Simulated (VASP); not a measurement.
A run of VASP 6.6.1 is set up as follows.

Contents of POSCAR:

```
C
1.0
    0.0000000000      1.7800000000      1.7800000000
    1.7800000000      0.0000000000      1.7800000000
    1.7800000000      1.7800000000      0.0000000000
C
2
Direct
    0.0000000000      0.0000000000      0.0000000000
    0.2500000000      0.2500000000      0.2500000000
```

INCAR.step1

```
SYSTEM = C
PREC = Accurate
ENCUT = 660
ISMEAR = 0
SIGMA = 0.02
LREAL = .FALSE.
LASPH = .TRUE.
NELM = 120
GGA = PE
ALGO = Normal
EDIFF = 1E-5
LWAVE = .TRUE.
LCHARG = .FALSE.
GGA_COMPAT = .FALSE.
IBRION = 2
ISIF = 3
EDIFFG = -0.005
NELMIN = 4
NSW = 100
```

File INCAR.step2:

```
SYSTEM = C
PREC = Accurate
ENCUT = 660
EDIFF = 1E-7
ISMEAR = 0
SIGMA = 0.02
LREAL = .FALSE.
LASPH = .TRUE.
NELM = 120
ALGO = Normal
ISIF = 3
LWAVE = .FALSE.
LCHARG = .FALSE.
METAGGA = R2SCAN
LMIXTAU = .TRUE.
LUSE_VDW = .TRUE.
IVDW_NL = 2
BPARAM = 11.95
CPARAM = 0.0093
IBRION = 2
NSW = 100
EDIFFG = -0.002
ISTART = 1
GGA_COMPAT = .FALSE.
NELMIN = 4
```

KPOINTS

```
Automatic mesh
0
G
  12 12 12
  0 0 0
```

Potentials or basis: VASP PAW PBE potentials, release 64 (C).

Run with:

```bash
$ cat potpaw_PBE.64/C/POTCAR > POTCAR
$ cp INCAR.step1 INCAR
$ mpirun -np 1 vasp_std > vasp.out
$ cp INCAR.step2 INCAR
$ mpirun -np 1 vasp_std > vasp.out
```

Question: Estimate the band gap on the k mesh.

Answer: 4.33 eV (least direct gap 5.85 eV).

Question: What does it give for the space group after relaxing (to 0.1 Å)?

Answer: Fd-3m (No. 227).

Question: What does it give for the relaxed cell?

Answer: a = 2.516 Å, b = 2.516 Å, c = 2.516 Å, α = 60.00°, β = 60.00°, γ = 60.00°.

Question: What does it give for the relaxed volume?

Answer: 5.63 Å³/atom.

Final structure:
```
C
1.0
     0.00000    1.77913    1.77913
     1.77913    0.00000    1.77913
     1.77913    1.77913    0.00000
C
2
Direct
  0.00000 0.00000 0.00000
  0.25000 0.25000 0.25000
```

Caveat: the PAW data sets were made with another functional, which shifts forces and pressure a little. A k mesh can miss the band edges.

Cost: the VASP run behind this (2 atoms in its input) took 1.7 min of wall time on one MPI rank of Intel Xeon (Emerald Rapids). The host was shared with other jobs, which can slow a run.
